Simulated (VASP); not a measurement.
# Ta3H (Fm-3m) in VASP: further runs, part 2 of 2

VASP 6.6.1. The steps go on from the part before.

**4. Relaxation of cell and atoms, PBE**

This run uses another cell than the first one, of 13.88 Å³/atom.

INCAR reads:

```
  PREC = Accurate
  ENCUT = 500
  EDIFF = 1E-7
  ISMEAR = 0
  SIGMA = 0.1
  LREAL = False
  LASPH = True
  NELM = 120
  ALGO = Normal
  ISIF = 3
  LWAVE = False
  LCHARG = False
  GGA = PE
  IBRION = 2
  NSW = 90
  EDIFFG = -0.04
  GGA_COMPAT = False
  NELMIN = 4
```

KPOINTS reads:

```
regular mesh
0
Gamma
  6 6 6
```

POSCAR reads:

```
Ta3H
1.0
    0.0000000000      3.0281029400      3.0281029400
    3.0281029400      0.0000000000      3.0281029400
    3.0281029400      3.0281029400      0.0000000000
Ta H
3 1
Direct
    0.2500000000      0.2500000000      0.2500000000
    0.7500000000      0.7500000000      0.7500000000
    0.0000000000      0.0000000000      0.0000000000
    0.5000000000      0.5000000000      0.5000000000
```

Potentials or basis: VASP PAW PBE potentials, release 64 (Ta_pv, H).

Launch:

```console
cat potpaw_PBE.64/Ta_pv/POTCAR potpaw_PBE.64/H/POTCAR > POTCAR
mpirun -np 1 vasp_std > vasp.out
```

OUTCAR:

```text
PREC = Accurate
   ENCUT = 500
   EDIFF = 1E-7
   ISMEAR = 0
   LREAL = False
   LASPH = True
   NELM = 120
   ISIF = 3
   GGA = PE
   IBRION = 2
   NSW = 90
   EDIFFG = -0.04
   NELMIN = 4

 ion  position               nearest neighbor table
   1  0.250  0.250  0.250-   3 2.62   3 2.62   3 2.62   3 2.62   2 3.03   2 3.03   2 3.03   2 3.03
                             2 3.03   2 3.03
   2  0.750  0.750  0.750-   3 2.62   3 2.62   3 2.62   3 2.62   1 3.03   1 3.03   1 3.03   1 3.03
                             1 3.03   1 3.03
   3  0.000  0.000  0.000-   2 2.62   2 2.62   2 2.62   1 2.62   2 2.62   1 2.62   1 2.62   1 2.62

   4  0.500  0.500  0.500-

  LATTYP: Found a face centered cubic cell.
 ALAT       =     6.0562058800

  Lattice vectors:

 A1 = (   0.0000000000,   3.0281029400,   3.0281029400)
 A2 = (   3.0281029400,   0.0000000000,   3.0281029400)
 A3 = (   3.0281029400,   3.0281029400,   0.0000000000)

Analysis of symmetry for initial positions (statically):
=====================================================================
 Subroutine PRICEL returns:
 Original cell was already a primitive cell.

 Routine SETGRP: Setting up the symmetry group for a
 face centered cubic supercell.

 Subroutine GETGRP returns: Found 48 space group operations
 (whereof 48 operations were pure point group operations)
 out of a pool of 48 trial point group operations.

The static configuration has the point symmetry O_h .

Analysis of symmetry for dynamics (positions and initial velocities):
=====================================================================
 Subroutine PRICEL returns:
 Original cell was already a primitive cell.

 Routine SETGRP: Setting up the symmetry group for a
 face centered cubic supercell.

 Subroutine GETGRP returns: Found 48 space group operations
 (whereof 48 operations were pure point group operations)
 out of a pool of 48 trial point group operations.

The dynamic configuration has the point symmetry O_h .

 Subroutine INISYM returns: Found 48 space group operations
 (whereof 48 operations are pure point group operations),
 and found     1 'primitive' translations

----------------------------------------------------------------------------------------

                                     Primitive cell

  volume of cell :      55.5318

  direct lattice vectors                    reciprocal lattice vectors
     0.000000000  3.028102940  3.028102940    -0.165119882  0.165119882  0.165119882
     3.028102940  0.000000000  3.028102940     0.165119882 -0.165119882  0.165119882
     3.028102940  3.028102940  0.000000000     0.165119882  0.165119882 -0.165119882

  length of vectors
     4.282384246  4.282384246  4.282384246     0.285996025  0.285996025  0.285996025

  position of ions in fractional coordinates (direct lattice)
     0.250000000  0.250000000  0.250000000
     0.750000000  0.750000000  0.750000000
     0.000000000  0.000000000  0.000000000
     0.500000000  0.500000000  0.500000000

  ion indices of the primitive-cell ions
   primitive index   ion index
                 1           1
                 2           2
                 3           3
                 4           4

----------------------------------------------------------------------------------------

[... 29 lines left out ...]
  0.500000  0.000000  0.000000      4.000000
  0.166667  0.166667  0.000000      6.000000
  0.333333  0.166667  0.000000     24.000000
[... 8 lines left out ...]
 -0.333333  0.333333  0.166667     24.000000
 -0.333333  0.500000  0.166667     12.000000
   k-points           NKPTS =     16   k-points in BZ     NKDIM =     16   number of bands    NBANDS=     21
   number of dos      NEDOS =    301   number of ions     NIONS =      4
   total plane-waves  NPLWV =  32768
   dimension x,y,z NGX =    32 NGY =   32 NGZ =   32
   dimension x,y,z NGXF=    64 NGYF=   64 NGZF=   64
   ions per type =               3   1
   NGX,Y,Z   is equivalent  to a cutoff of  12.42, 12.42, 12.42 a.u.
   NGXF,Y,Z  is equivalent  to a cutoff of  24.85, 24.85, 24.85 a.u.
 SYSTEM =  unknown system
   PREC   = accura    normal or accurate (medium, high low for compatibility)
   ISTART =      0    job   : 0-new  1-cont  2-samecut
   ICHARG =      2    charge: 1-file 2-atom 10-const
   ISPIN  =      1    spin polarized calculation?
   LNONCOLLINEAR =      F non collinear calculations
   LSORBIT =      F    spin-orbit coupling
   LASPH  =      T    aspherical Exc in radial PAW
   ENCUT  =  500.0 eV  36.75 Ry    6.06 a.u.   7.81  7.81  7.81*2*pi/ulx,y,z
   NELM   =    120;   NELMIN=  4; NELMDL= -5     # of ELM steps
   EDIFF  = 0.1E-06   stopping-criterion for ELM
   LREAL  =      F    real-space projection
   EDIFFG = -.4E-01   stopping-criterion for IOM
   NSW    =     90    number of steps for IOM
   IBRION =      2    ionic relax: 0-MD 1-quasi-New 2-CG
   NFREE  =      1    steps in history (QN), initial steepest desc. (CG)
   ISIF   =      3    stress and relaxation
   ISYM   =      2    0-nonsym 1-usesym 2-fastsym
   POTIM  = 0.5000    time-step for ionic-motion
   TEBEG  =    0.0;   TEEND  =   0.0 temperature during run
   PSTRESS=    0.0 pullay stress
   NELECT =      34.0000    total number of electrons
   NUPDOWN=      -1.0000    fix difference up-down
   EMIN   =  10.00;   EMAX   =-10.00  energy-range for DOS
   EFERMI =   0.00;   METHOD = LEGACY
   ISMEAR =     0;   SIGMA  =   0.10  broadening in eV -4-tet -1-fermi 0-gaus
   EFERMI_NEDOS =   21; number of points for ismear=-14 and -15
   IALGO  =     38    algorithm
   IMIX   =      4    mixing-type and parameters
     AMIX     =   0.40;   BMIX     =  1.00
     AMIX_MAG =   1.60;   BMIX_MAG =  1.00
  volume/ion in A,a.u.               =      13.88        93.69
  Fermi-wavevector in a.u.,A,eV,Ry     =   1.390125  2.626955 26.292543  1.932447
  Thomas-Fermi vector in A             =   2.514090
   LORBIT       =      0    0 simple, 1 ext, 2 COOP (PROOUT), +10 PAW based schemes
   GGA     = PE    functional components
   LHFCALC =     F    Hartree Fock is set to
   AEXX    =    0.0000 exact exchange contribution
   IVDW    =     0    specifies the selected vdW correction
   LEPSILON=     F    determine dielectric tensor
   LRPA    =     F    only Hartree local field effects (RPA)
 conjugate gradient relaxation of ions
 non-spin polarized calculation
 Gauss-broadening in eV      SIGMA  =   0.10
  energy-cutoff  :      500.00
  volume of cell :       55.53
 maximum number of plane-waves:      1420
   NGX = 15   NGY = 15   NGZ = 15

--------------------------------------- Ionic step        1  -------------------------------------------

 number of electron      33.9999999 magnetization

 Free energy of the ion-electron system (eV)
  ---------------------------------------------------
  ext. energy  EPLUGINS =         0.00000000
  ---------------------------------------------------
  free energy    TOTEN  =       -34.37211551 eV

  energy without entropy =      -34.34942820  energy(sigma->0) =      -34.36077185

------------------------ aborting loop because EDIFF is reached ----------------------------------------

  FORCE on cell =-STRESS in cart. coord.  units (eV):
  Direction    XX          YY          ZZ          XY          YZ          ZX
  --------------------------------------------------------------------------------------
  -------------------------------------------------------------------------------------
  Total       10.5259628     10.5259628     10.5259628      0.0000000      0.0000000     -0.0000000
  in kB      303.6900147    303.6900147    303.6900147      0.0000000      0.0000000     -0.0000000
  external PRESSURE =     303.6900147 kB  Pullay stress =       0.0000000 kB
[... 25 lines left out ...]
--------------------------------------- Ionic step        2  -------------------------------------------

 number of electron      34.0000012 magnetization

 E-fermi :   3.1499     XC(G=0): -10.8268

 val. band max:        3.1469655550   @ k =  -0.3333   0.5000   0.1667
 cond. band min:       3.1730964983   @ k =  -0.3333   0.3333   0.0000
 fundamental gap:      0.0261309434
 Fermi energy:         3.1498511683

 k-point     1 :       0.0000    0.0000    0.0000
  band No.  band energies     occupation
      1     -31.5023      2.00000
      2     -31.5023      2.00000
      3     -31.5023      2.00000
      4     -31.4392      2.00000
      5     -31.4392      2.00000
      6     -31.4392      2.00000
[... 448 lines left out ...]
--------------------------------------- Ionic step        4  -------------------------------------------

 number of electron      34.0000000 magnetization

 Free energy of the ion-electron system (eV)
  ---------------------------------------------------
  ext. energy  EPLUGINS =         0.00000000
  ---------------------------------------------------
  free energy    TOTEN  =       -35.12377985 eV

  energy without entropy =      -35.10721623  energy(sigma->0) =      -35.11549804

 E-fermi :   4.6794     XC(G=0): -11.8103

 val. band max:        4.6689781296   @ k =   0.1667   0.1667   0.0000
 cond. band min:       4.6896975484   @ k =  -0.3333   0.1667   0.0000
 fundamental gap:      0.0207194188
 Fermi energy:         4.6794104768

 k-point     1 :       0.0000    0.0000    0.0000
  band No.  band energies     occupation
      1     -29.6771      2.00000
      2     -29.6771      2.00000
      3     -29.6771      2.00000
      4     -29.5920      2.00000
      5     -29.5920      2.00000
      6     -29.5920      2.00000
[... 404 lines left out ...]
  FREE ENERGIE OF THE ION-ELECTRON SYSTEM (eV)
  ---------------------------------------------------
  free  energy   TOTEN  =       -35.1237798550 eV

  energy  without entropy=      -35.1072162289  energy(sigma->0) =      -35.11549804

 reached required accuracy - stopping structural energy minimisation
```

Run time: 62 s. Hardware: 1 thread of Intel Xeon 8481C, shared host; peak memory 0.19 GiB.

What came out:

```
Free energy                           : -35.1238 eV
Relaxed volume                        : 16.11 Å³/atom
Relaxed cell                          : a = 4.500 Å, b = 4.500 Å, c = 4.500 Å, α = 60.00°, β = 60.00°, γ = 60.00°
Space group after relaxing (to 0.1 Å) : Fm-3m (No. 225)
Energy gained by relaxing             : 187.9 meV/atom
Ionic steps                           : 4
Pressure after relaxing               : -0.1 GPa
Band gap on the k mesh                : zero (bands 17 and 18 overlap by 1.57 eV)
```

Step by step:
```tsv
step	energy change (eV)	largest force (eV/Å)	pressure (GPa)	volume (Å³)
1	0.0000	0.0000	30.37	55.53
2	0.4681	0.0000	-21.52	79.48
3	-0.7501	0.0000	-1.11	64.83
4	-0.7517	0.0000	-0.15	64.43
```

Final structure:
```xyz
4
Lattice="0.0000 3.1819 3.1819 3.1819 0.0000 3.1819 3.1819 3.1819 0.0000" Properties=species:S:1:pos:R:3 pbc="T T T"
Ta    1.5909    1.5909    1.5909
Ta    4.7728    4.7728    4.7728
Ta    0.0000    0.0000    0.0000
H     3.1819    3.1819    3.1819
```

Levels at points of the mesh, in eV from the Fermi level:
| k point | band 15 | band 16 | band 17 | band 18 | band 19 | band 20 |
| --- | --- | --- | --- | --- | --- | --- |
| (0.00, 0.00, 0.00) | -1.61 | -0.43 | -0.43 | -0.43 | 0.03 | 3.88 |
| (0.50, 0.00, 0.00) | -1.36 | -1.36 | -0.25 | -0.25 | 0.38 | 1.08 |
| (0.50, 0.50, 0.00) | -1.14 | -1.14 | 1.08 | 1.08 | 1.24 | 2.02 |

Caveat: the volume moved by over 15 % at a fixed basis, so the end points are rough; spin-orbit coupling is left out, which moves the levels of the heavy elements.

**5. Summary**

| task | cell | gap on the mesh (eV) | pressure (GPa) |
| --- | --- | --- | --- |
| single point | a = 4.496 Å, angles 60.0°, 4 atoms | none | 0.2 |
| single point | a = 4.282 Å, angles 60.0°, 4 atoms | none | 30.4 |
| relaxation of cell and atoms | relaxed from a = 4.282 Å, angles 60.0°, 4 atoms | none | -0.1 |

Alike in all rows: level PBE; potentials or basis VASP PAW PBE potentials, release 64 (Ta_pv, H); no spin polarisation; k mesh 6 × 6 × 6; cutoff (eV) 500; smearing gaussian 0.1 eV.

Caveats: spin-orbit coupling is left out, which moves the levels of the heavy elements; the cell stands under pressure (at least some runs); the volume moved by over 15 % at a fixed basis, so the end points are rough (at least some runs).

Total energies depend on the potentials used, so only differences within one code and one set of settings carry meaning.

The gap in the log of VASP goes by the Fermi energy; the results here count the filled bands.